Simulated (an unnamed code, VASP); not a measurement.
AlCdCl2: VASP beside the unnamed code

INCAR

```
SYSTEM = AlCdCl2
ALGO     = Normal         ! electronic algorithm
EDIFF    = 1E-7           ! SCF threshold, eV
EDIFFG   = -0.04          ! ionic threshold
ENCUT    = 600            ! plane-wave cutoff, eV
GGA      = PE             ! functional
IBRION   = 2              ! ionic algorithm
ISIF     = 3              ! what is computed and relaxed
ISMEAR   = 0              ! smearing method
LASPH    = .True.         ! aspherical terms in the spheres
LCHARG   = .False.        ! write CHGCAR
LREAL    = .False.        ! projectors in reciprocal space
LWAVE    = .False.        ! write WAVECAR
NELM     = 80             ! most SCF steps
NSW      = 90             ! ionic steps
PREC     = Accurate       ! precision mode
SIGMA    = 0.1            ! smearing width, eV
```

The input KPOINTS:

```
k-points
0
Gamma
  6 6 6
  0 0 0
```

File POSCAR:

```
AlCdCl2
1.0
   -2.0385375000      2.0385375000      5.0748574900
    2.0385375000     -2.0385375000      5.0748574900
    2.0385375000      2.0385375000     -5.0748574900
Al Cd Cl
1 1 2
Direct
    0.2500000000      0.7500000000      0.5000000000
    0.5000000000      0.5000000000      0.0000000000
    0.8583774300      0.3583774300      0.5000000000
    0.6416225700      0.1416225700      0.5000000000
```

Input for the unnamed code:

```yaml
crystal:
  lattice:
    - [-2.0385375, 2.0385375, 5.07485749]
    - [2.0385375, -2.0385375, 5.07485749]
    - [2.0385375, 2.0385375, -5.07485749]
  atoms:
    - { symbol: Al, position: [0.25, 0.75, 0.5] }
    - { symbol: Cd, position: [0.5, 0.5, 0.0] }
    - { symbol: Cl, position: [0.85837743, 0.35837743, 0.5] }
    - { symbol: Cl, position: [0.64162257, 0.14162257, 0.5] }
basis:
  ecutwfc: 420
kpoints:
  mp_grid: { grid: [6, 6, 6] }
hamiltonian:
  xc: pbe
scf:
  occupations: { method: gaussian, width: 0.1 }
  lower_state_search: "off"
output:
  forces: true
  stress: true
  eigenvalues: true
relax:
  adjacent_minimum: "off"
  f_tol: 0.04
  max_steps: 70
  cell: { stress_tol: 0.4 }
```

Alike in both runs: task relaxation of cell and atoms; functional PBE; k mesh 6 × 6 × 6; occupations gaussian, width 0.1 eV; no spin polarisation.

|  | VASP | unnamed code |
| --- | --- | --- |
| version | VASP 6.6.1 | unnamed code |
| potentials or method | VASP PAW PBE potentials, release 64 (Al, Cd, Cl), cutoff 600 eV | scalar-relativistic, plane waves, PAW |
| valence electrons in the cell | 29 | 37 |

```csv
,VASP,unnamed code,unnamed code less VASP
"gap on the k mesh at the Fermi level, each at its own relaxed structure (eV)",none,none,-
relaxed volume (Å³/atom),30.08,25.89,-4.186
relaxed length of the cell vector where the two differ most in proportion (Å),7.121,8.608,+1.4871
```

A gap of «none» marks a metal or a gap that the smearing closes. One of these differences is far larger than is usual between the two programs; its cause wasn't traced. VASP's potentials hold 29 valence electrons a cell and the unnamed code's 37, so a difference there can come from the potentials and not from the codes.

The k mesh is coarse, so the values compare programs but aren't converged. Noted on VASP's run: the volume moved by over 15 %.

Cost of the runs:

- unnamed code: 5.3 min of wall time on 1 thread of an Intel Xeon at 2.5 GHz (Skylake/Cascade Lake), started by `dft run input.yaml --threads 1 --pin off --max-ram 2560MiB --backend cpu --events-out ev --progress --plain --runs-dir out`.

Each run was timed once on a host shared with other jobs, which can slow it. The unnamed code's time covers its whole relaxation, of 20 steps. The unnamed code was a development build. These times show the scale of the cost.
